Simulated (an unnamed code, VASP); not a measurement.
**One calculation of Co, two programs**

```
Co
1.0
     2.51900    0.00000    0.00000
    -1.25950    2.18152    0.00000
     0.00000    0.00000    4.00918
Co
2
Cartesian
  0.0000 1.4543 1.0023
  1.2595 0.7272 3.0069
```

Change from the starting cell: zz strain of -2 %, crystal datasets.

Alike in both runs: task electric field gradients; functional PBE; k mesh 19 × 19 × 10; occupations fermi-dirac, width 0.05 eV; collinear spin.

|  | VASP | unnamed code |
| --- | --- | --- |
| version | VASP 6.6.1 | unnamed code |
| potentials or method | VASP PAW PBE potentials, release 64 (Co), cutoff 520 eV | all-electron PAW with datasets made for the crystal, scalar-relativistic |

|  | VASP | unnamed code | unnamed code less VASP |
| --- | --- | --- | --- |
| pressure (GPa) | -3.5 | -2.9 | +0.54 |
| traceless stress, the component that is largest in VASP (GPa) | 2.63 | 2.80 | +0.172 |
| net moment per atom (μB) | 1.62 | 1.62 | +0.008 |
| size of the moment on the site where the two differ most (μB) | 1.64 | 1.70 | +0.064 |
| size of Vzz on the site where it differs most (V/Å²) | 7.8 | 6.2 | -1.62 |

Site moments also hang on the region over which each program counts them. The unnamed code ran all-electron here, and VASP with PAW potentials.

Cost of the runs:

- unnamed code: 57 s of wall time on 1 thread of an Intel Xeon Platinum 8488C (Sapphire Rapids), started by `dft run input.yaml --threads 1 --pin off --max-ram 3072MiB --backend cpu --events-out ev --progress --plain --runs-dir out`.

Each time is that of a single run on a host shared with other jobs, which can slow it. A time includes anything else that the run computed. The unnamed code was a development build. These times show the scale of the cost.
